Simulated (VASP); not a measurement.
# TePb (Fm-3m) in VASP: single point with LDA

Aim: the single point of TePb with LDA.

All numbers are computed with VASP 6.6.1; they aren't measurements. Logs are shortened: lines on timing, memory, paths and dates and some standing lists are left out, and cuts for length are marked.

## (1) The cell of the first run

The structure is cubic, space group Fm-3m (No. 225). Conventional cell: a = 6.360 Å, b = 6.360 Å, c = 6.360 Å, α = 90.00°, β = 90.00°, γ = 90.00°. Within 4.2 Å of Pb (site symmetry m-3m) lie 6 Te at 3.18 Å. Te (site symmetry m-3m) has 6 Pb at 3.18 Å within 4.2 Å.

## (2) Single point, LDA

File INCAR:

```
ALGO = Normal
EDIFF = 1E-6
ENCUT = 500
GGA = CA
GGA_COMPAT = F
ISIF = 2
ISMEAR = 0
LASPH = T
LCHARG = T
LELF = T
LREAL = F
LVHAR = T
LWAVE = F
NBANDS = 17
NELM = 120
PREC = Accurate
SIGMA = 0.05
```

File KPOINTS:

```
k-points
0
Gamma
  6 6 6
```

File POSCAR:

```
TePb
1.0
    0.0000000000      3.1800845811      3.1800845811
    3.1800845811      0.0000000000      3.1800845811
    3.1800845811      3.1800845811      0.0000000000
Pb Te
1 1
Direct
    0.0000000000      0.0000000000      0.0000000000
    0.5000000000      0.5000000000      0.5000000000
```

Potentials or basis: VASP PAW LDA potentials, release 64 (Pb_d, Te).

Launch:

```bash
cat potpaw_LDA.64/Pb_d/POTCAR potpaw_LDA.64/Te/POTCAR > POTCAR
mpirun -np 1 vasp_std > vasp.out
```

OUTCAR:

```text
EDIFF = 1E-6
   ENCUT = 500
   GGA = CA
   ISIF = 2
   ISMEAR = 0
   LASPH = T
   LREAL = F
   NELM = 120
   PREC = Accurate

 ion  position               nearest neighbor table
   1  0.000  0.000  0.000-   2 3.18   2 3.18   2 3.18   2 3.18   2 3.18   2 3.18
   2  0.500  0.500  0.500-   1 3.18   1 3.18   1 3.18   1 3.18   1 3.18   1 3.18

  LATTYP: Found a face centered cubic cell.
 ALAT       =     6.3601691622

  Lattice vectors:

 A1 = (   0.0000000000,   3.1800845811,   3.1800845811)
 A2 = (   3.1800845811,   0.0000000000,   3.1800845811)
 A3 = (   3.1800845811,   3.1800845811,   0.0000000000)

Analysis of symmetry for initial positions (statically):
=====================================================================
 Subroutine PRICEL returns:
 Original cell was already a primitive cell.

 Routine SETGRP: Setting up the symmetry group for a
 face centered cubic supercell.

 Subroutine GETGRP returns: Found 48 space group operations
 (whereof 48 operations were pure point group operations)
 out of a pool of 48 trial point group operations.

The static configuration has the point symmetry O_h .

Analysis of symmetry for dynamics (positions and initial velocities):
=====================================================================
 Subroutine PRICEL returns:
 Original cell was already a primitive cell.

 Routine SETGRP: Setting up the symmetry group for a
 face centered cubic supercell.

 Subroutine GETGRP returns: Found 48 space group operations
 (whereof 48 operations were pure point group operations)
 out of a pool of 48 trial point group operations.

The dynamic configuration has the point symmetry O_h .

 Subroutine INISYM returns: Found 48 space group operations
 (whereof 48 operations are pure point group operations),
 and found     1 'primitive' translations

----------------------------------------------------------------------------------------

                                     Primitive cell

  volume of cell :      64.3200

  direct lattice vectors                    reciprocal lattice vectors
     0.000000000  3.180084581  3.180084581    -0.157228522  0.157228522  0.157228522
     3.180084581  0.000000000  3.180084581     0.157228522 -0.157228522  0.157228522
     3.180084581  3.180084581  0.000000000     0.157228522  0.157228522 -0.157228522

  length of vectors
     4.497318744  4.497318744  4.497318744     0.272327789  0.272327789  0.272327789

  position of ions in fractional coordinates (direct lattice)
     0.000000000  0.000000000  0.000000000
     0.500000000  0.500000000  0.500000000

  ion indices of the primitive-cell ions
   primitive index   ion index
                 1           1
                 2           2

----------------------------------------------------------------------------------------

 KPOINTS: k-points

Automatic generation of k-mesh.
 Grid dimensions read from file:
 generate k-points for:    6    6    6

 Generating k-lattice:

  Cartesian coordinates                     Fractional coordinates (reciprocal lattice)
    -0.026204754  0.026204754  0.026204754     0.166666667  0.000000000  0.000000000
     0.026204754 -0.026204754  0.026204754     0.000000000  0.166666667  0.000000000
     0.026204754  0.026204754 -0.026204754     0.000000000  0.000000000  0.166666667

  Length of vectors
     0.045387965  0.045387965  0.045387965

  Shift w.r.t. Gamma in fractional coordinates (k-lattice)
     0.000000000  0.000000000  0.000000000

 Subroutine IBZKPT returns following result:
 ===========================================

 Found     16 irreducible k-points:

 Following reciprocal coordinates:
            Coordinates               Weight
  0.000000  0.000000  0.000000      1.000000
  0.166667  0.000000  0.000000      8.000000
  0.333333  0.000000  0.000000      8.000000
  0.500000  0.000000  0.000000      4.000000
  0.166667  0.166667  0.000000      6.000000
  0.333333  0.166667  0.000000     24.000000
[... 8 lines left out ...]
 -0.333333  0.333333  0.166667     24.000000
 -0.333333  0.500000  0.166667     12.000000
   k-points           NKPTS =     16   k-points in BZ     NKDIM =     16   number of bands    NBANDS=     17
   number of dos      NEDOS =    301   number of ions     NIONS =      2
   total plane-waves  NPLWV =  46656
   dimension x,y,z NGX =    36 NGY =   36 NGZ =   36
   dimension x,y,z NGXF=    72 NGYF=   72 NGZF=   72
   ions per type =               1   1
   NGX,Y,Z   is equivalent  to a cutoff of  13.31, 13.31, 13.31 a.u.
   NGXF,Y,Z  is equivalent  to a cutoff of  26.62, 26.62, 26.62 a.u.
 SYSTEM =  unknown system
   PREC   = accura    normal or accurate (medium, high low for compatibility)
   ISTART =      0    job   : 0-new  1-cont  2-samecut
   ICHARG =      2    charge: 1-file 2-atom 10-const
   ISPIN  =      1    spin polarized calculation?
   LNONCOLLINEAR =      F non collinear calculations
   LSORBIT =      F    spin-orbit coupling
   LASPH  =      T    aspherical Exc in radial PAW
   ENCUT  =  500.0 eV  36.75 Ry    6.06 a.u.   8.20  8.20  8.20*2*pi/ulx,y,z
   NELM   =    120;   NELMIN=  2; NELMDL= -5     # of ELM steps
   EDIFF  = 0.1E-05   stopping-criterion for ELM
   LREAL  =      F    real-space projection
   EDIFFG = 0.1E-04   stopping-criterion for IOM
   NSW    =      0    number of steps for IOM
   IBRION =     -1    ionic relax: 0-MD 1-quasi-New 2-CG
   NFREE  =      0    steps in history (QN), initial steepest desc. (CG)
   ISIF   =      2    stress and relaxation
   ISYM   =      2    0-nonsym 1-usesym 2-fastsym
   POTIM  = 0.5000    time-step for ionic-motion
   TEBEG  =    0.0;   TEEND  =   0.0 temperature during run
   PSTRESS=    0.0 pullay stress
   NELECT =      20.0000    total number of electrons
   NUPDOWN=      -1.0000    fix difference up-down
   EMIN   =  10.00;   EMAX   =-10.00  energy-range for DOS
   EFERMI =   0.00;   METHOD = LEGACY
   ISMEAR =     0;   SIGMA  =   0.05  broadening in eV -4-tet -1-fermi 0-gaus
   EFERMI_NEDOS =   21; number of points for ismear=-14 and -15
   IALGO  =     38    algorithm
   IMIX   =      4    mixing-type and parameters
     AMIX     =   0.40;   BMIX     =  1.00
     AMIX_MAG =   1.60;   BMIX_MAG =  1.00
  volume/ion in A,a.u.               =      32.16       217.03
  Fermi-wavevector in a.u.,A,eV,Ry     =   1.109097  2.095889 16.736471  1.230096
  Thomas-Fermi vector in A             =   2.245632
   LORBIT       =      0    0 simple, 1 ext, 2 COOP (PROOUT), +10 PAW based schemes
   GGA     = CA    functional components
   LHFCALC =     F    Hartree Fock is set to
   AEXX    =    0.0000 exact exchange contribution
   IVDW    =     0    specifies the selected vdW correction
   LEPSILON=     F    determine dielectric tensor
   LRPA    =     F    only Hartree local field effects (RPA)
 non-spin polarized calculation
 Gauss-broadening in eV      SIGMA  =   0.05
  energy-cutoff  :      500.00
  volume of cell :       64.32
 maximum number of plane-waves:      1660
 NGX is ok and might be reduce to    36

 number of electron      19.9999999 magnetization

 Free energy of the ion-electron system (eV)
  ---------------------------------------------------
  ext. energy  EPLUGINS =         0.00000000
  ---------------------------------------------------
  free energy    TOTEN  =        -8.77418345 eV

  energy without entropy =       -8.77418345  energy(sigma->0) =       -8.77418345

 E-fermi :   6.3144     XC(G=0):  -9.7851

 val. band max:        6.0632358023   @ k =   0.5000   0.0000   0.0000
 cond. band min:       6.5949813002   @ k =   0.5000   0.0000   0.0000
 fundamental gap:      0.5317454979
 Fermi energy:         6.3144451688

 k-point     1 :       0.0000    0.0000    0.0000
  band No.  band energies     occupation
      1     -10.7098      2.00000
      2     -10.7098      2.00000
      3     -10.6919      2.00000
      4     -10.6919      2.00000
      5     -10.6919      2.00000
      6      -6.4111      2.00000
[... 9 lines left out ...]
     16      11.7224      0.00000
     17      13.1455      0.00000

 k-point     2 :       0.1667    0.0000    0.0000
  band No.  band energies     occupation
      1     -10.7139      2.00000
      2     -10.7139      2.00000
      3     -10.6912      2.00000
      4     -10.6873      2.00000
      5     -10.6873      2.00000
      6      -6.1583      2.00000
[... 9 lines left out ...]
     16      12.2458      0.00000
     17      14.9698      0.00000

 k-point     3 :       0.3333    0.0000    0.0000
  band No.  band energies     occupation
      1     -10.7236      2.00000
      2     -10.7236      2.00000
      3     -10.6902      2.00000
      4     -10.6765      2.00000
      5     -10.6765      2.00000
      6      -5.4613      2.00000
[... 9 lines left out ...]
     16      13.6389      0.00000
     17      17.2133      0.00000

 k-point     4 :       0.5000    0.0000    0.0000
  band No.  band energies     occupation
      1     -10.7286      2.00000
      2     -10.7286      2.00000
      3     -10.6898      2.00000
      4     -10.6709      2.00000
      5     -10.6709      2.00000
      6      -4.8460      2.00000
[... 9 lines left out ...]
     16      15.2522      0.00000
     17      15.3378      0.00000
[... 183 lines left out ...]
      1     -10.7537      2.00000
      2     -10.7123      2.00000
      3     -10.6921      2.00000
      4     -10.6733      2.00000
      5     -10.6685      2.00000
      6      -4.9370      2.00000
[... 9 lines left out ...]
     16      15.0662      0.00000
     17      15.6486      0.00000

 k-point    15 :      -0.3333    0.3333    0.1667
  band No.  band energies     occupation
      1     -10.7580      2.00000
      2     -10.7161      2.00000
      3     -10.6835      2.00000
      4     -10.6804      2.00000
      5     -10.6639      2.00000
      6      -4.5012      2.00000
[... 9 lines left out ...]
     16      16.2966      0.00000
     17      16.4899      0.00000

 k-point    16 :      -0.3333    0.5000    0.1667
  band No.  band energies     occupation
      1     -10.7752      2.00000
      2     -10.7072      2.00000
      3     -10.6940      2.00000
      4     -10.6715      2.00000
      5     -10.6596      2.00000
      6      -4.4202      2.00000
[... 9 lines left out ...]
     16      16.9181      0.00000
     17      17.5818      0.00000

------------------------ aborting loop because EDIFF is reached ----------------------------------------

  FORCE on cell =-STRESS in cart. coord.  units (eV):
  Direction    XX          YY          ZZ          XY          YZ          ZX
  --------------------------------------------------------------------------------------
  -------------------------------------------------------------------------------------
  Total        0.2320096      0.2320096      0.2320096     -0.0000000      0.0000000     -0.0000000
  in kB        5.7792362      5.7792362      5.7792362     -0.0000000      0.0000000     -0.0000000
  external PRESSURE =       5.7792362 kB  Pullay stress =       0.0000000 kB

 VOLUME and BASIS-vectors are now :
 -----------------------------------------------------------------------------
  energy-cutoff  :      500.00
  volume of cell :       64.32
      direct lattice vectors                 reciprocal lattice vectors
     0.000000000  3.180084581  3.180084581    -0.157228522  0.157228522  0.157228522
     3.180084581  0.000000000  3.180084581     0.157228522 -0.157228522  0.157228522
     3.180084581  3.180084581  0.000000000     0.157228522  0.157228522 -0.157228522

 POSITION                                       TOTAL-FORCE (eV/Angst)
 -----------------------------------------------------------------------------------
      0.00000      0.00000      0.00000         0.000000     -0.000000      0.000000
      3.18008      3.18008      3.18008        -0.000000      0.000000     -0.000000
 -----------------------------------------------------------------------------------
    total drift:                               -0.000000      0.000000      0.000000

  FREE ENERGIE OF THE ION-ELECTRON SYSTEM (eV)
  ---------------------------------------------------
  free  energy   TOTEN  =        -8.7741834495 eV

  energy  without entropy=       -8.7741834495  energy(sigma->0) =       -8.77418345
```

Wall time 14 s (1 thread of Intel Xeon 8481C, shared host); peak memory 0.17 GiB.

Results:

| Property | Result |
| --- | --- |
| Free energy | -8.7742 eV |
| Pressure | 0.6 GPa |
| Band gap on the k mesh | 0.53 eV |

Levels at points of the mesh, in eV from the valence-band top:
```tsv
k point	band 8	band 9	band 10	band 11	band 12	band 13
(0.00, 0.00, 0.00)	-1.54	-1.54	-1.54	4.03	4.03	4.03
(0.50, 0.00, 0.00)	-1.03	-1.03	0.00	0.53	1.07	1.07
(0.50, 0.50, 0.00)	-4.92	-3.10	-3.10	3.03	5.55	5.55
```

Caveat: spin-orbit coupling is left out, which moves the levels of the heavy elements.
